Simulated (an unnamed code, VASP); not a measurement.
**Cs: VASP beside the unnamed code**

INCAR

```
SYSTEM = Cs
ALGO     = Normal         ! electronic algorithm
EDIFF    = 1E-7           ! SCF threshold, eV
ENCUT    = 520            ! plane-wave cutoff, eV
ISIF     = 2              ! what is computed and relaxed
ISMEAR   = -1             ! smearing method
LASPH    = .True.         ! aspherical terms in the spheres
LCHARG   = .False.        ! write CHGCAR
LREAL    = .False.        ! projectors in reciprocal space
LWAVE    = .False.        ! write WAVECAR
NBANDS   = 26             ! bands
NELM     = 60             ! most SCF steps
PREC     = Accurate       ! precision mode
SIGMA    = 0.1            ! smearing width, eV
```

KPOINTS

```
k-points
0
Gamma
  8 8 3
  0 0 0
```

Contents of POSCAR:

```
Cs
1.0
    5.1378900149      0.0000000000      0.0000000000
   -2.5689450074      4.4495432748      0.0000000000
    0.0000000000      0.0000000000     16.8367071397
Cs
4
Direct
    0.0000000000      1.0000000000      0.0000000000
    0.0000000000      1.0000000000      0.5000000000
    0.3333333333      0.6666666667      0.2500000000
    0.6666666667      0.3333333333      0.7500000000
```

Input for the unnamed code:

```yaml
crystal:
  lattice:
    - [5.1378900149, 0.0, 0.0]
    - [-2.5689450074, 4.4495432748, 0.0]
    - [0.0, 0.0, 16.8367071397]
  atoms:
    - { symbol: Cs, position: [0.0, 1.0, 0.0] }
    - { symbol: Cs, position: [0.0, 1.0, 0.5] }
    - { symbol: Cs, position: [0.3333333333, 0.6666666667, 0.25] }
    - { symbol: Cs, position: [0.6666666667, 0.3333333333, 0.75] }
hamiltonian:
  xc: lda
  pseudopotentials:
    kind: paw
    paw:
      Cs: "pseudopotentials/Cs.paw"
basis:
  ecutwfc: 420
  fft_grid_basis: typed
kpoints:
  mp_grid: { grid: [8, 8, 3], shift: [0, 0, 0] }
magnetization:
  spin_polarized: false
scf:
  occupations: { method: fermi_dirac, width: 0.1 }
  lower_state_search: "off"
output:
  stress: true
```

Alike in both runs: task single point; functional LDA; k mesh 8 × 8 × 3; occupations fermi-dirac, width 0.1 eV; no spin polarisation.

|  | VASP | unnamed code |
| --- | --- | --- |
| version | VASP 6.6.1 | unnamed code |
| potentials or method | VASP PAW LDA potentials, release 64 (Cs_sv), cutoff 520 eV | plane waves (420 eV) with PAW, scalar-relativistic |
| valence electrons in the cell | 36 | 36 |

|  | VASP | unnamed code | unnamed code less VASP |
| --- | --- | --- | --- |
| pressure (GPa) | 0.0 | 0.0 | +0.01 |

LDA's correlation is that of Perdew and Zunger in VASP and of Perdew and Wang (1992) in the unnamed code.

Neither program's run includes spin-orbit coupling.
